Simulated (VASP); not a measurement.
Write the native input for VASP 6.6.1 that does the following.

```yaml
Task: single point
Functional: r2SCAN
Potentials_or_basis: VASP PAW PBE potentials, release 64 (C_h)
Cutoff: 1430 eV
k_mesh: 12 × 12 × 12
Occupations: gaussian, width 0.01 eV
Spin: no spin polarisation
Dipole_correction: no
Further_INCAR_settings: ALGO = Normal; EDIFF = 1e-06; NBANDS = 11
```

The system is C.

```xyz
2
Lattice="-0.0059 1.7742 1.7742 1.7742 -0.0059 1.7742 1.7742 1.7742 -0.0059" Properties=species:S:1:pos:R:3 pbc="T T T"
C    -0.0001   -0.0001   -0.0001
C     0.8857    0.8857    0.8857
```

This cell differs from its parent crystal: strain along [111] -0.5%.

One way to write it, as run:

POSCAR

```
C
1.0
   -0.0059337471      1.7741903940      1.7741903940
    1.7741903940     -0.0059337471      1.7741903940
    1.7741903940      1.7741903940     -0.0059337471
C
2
Direct
   -0.0000169120     -0.0000169120     -0.0000169120
    0.2500169120      0.2500169120      0.2500169120
```

INCAR.step1

```
SYSTEM = C
PREC = Accurate ; ENCUT = 1430
ISMEAR = 0 ; SIGMA = 0.01
LREAL = .False. ; LASPH = .True.
NELM = 120 ; NBANDS = 11
GGA = PE ; ALGO = Normal
EDIFF = 1E-5 ; LWAVE = .True.
LCHARG = .False. ; GGA_COMPAT = .False.
```

INCAR.step2

```
SYSTEM = C
PREC = Accurate ; ENCUT = 1430
EDIFF = 1E-6 ; ISMEAR = 0
SIGMA = 0.01 ; LREAL = .False.
LASPH = .True. ; NELM = 120
ALGO = Normal ; ISIF = 2
LWAVE = .False. ; LCHARG = .True.
METAGGA = R2SCAN ; LMIXTAU = .True.
LELF = .True. ; LVHAR = .True.
NBANDS = 11 ; ISTART = 1
GGA_COMPAT = .False.
```

KPOINTS

```
Automatic mesh
0
Gamma
  12 12 12
  0 0 0
```

Potentials or basis: VASP PAW PBE potentials, release 64 (C_h).

Launch:

```sh
$ cat potpaw_PBE.64/C_h/POTCAR > POTCAR
$ cp INCAR.step1 INCAR
$ mpirun -np 1 vasp_std > vasp.out
$ cp INCAR.step2 INCAR
$ mpirun -np 1 vasp_std > vasp.out
```

Results of the run:

* Pressure: 1.7 GPa
* Largest force: 0.007 eV/Å
* Band gap on the k mesh: 4.39 eV (least direct gap 5.85 eV)

Caveat: the cell differs from its parent crystal (strain along [111] -0.5%); the PAW data sets were made with another functional, which shifts forces and pressure a little.

Run time: 5.8 min on 1 thread of AMD EPYC 7R43 64-Core Processor (Zen 3) (shared host), peak memory 0.19 GiB.
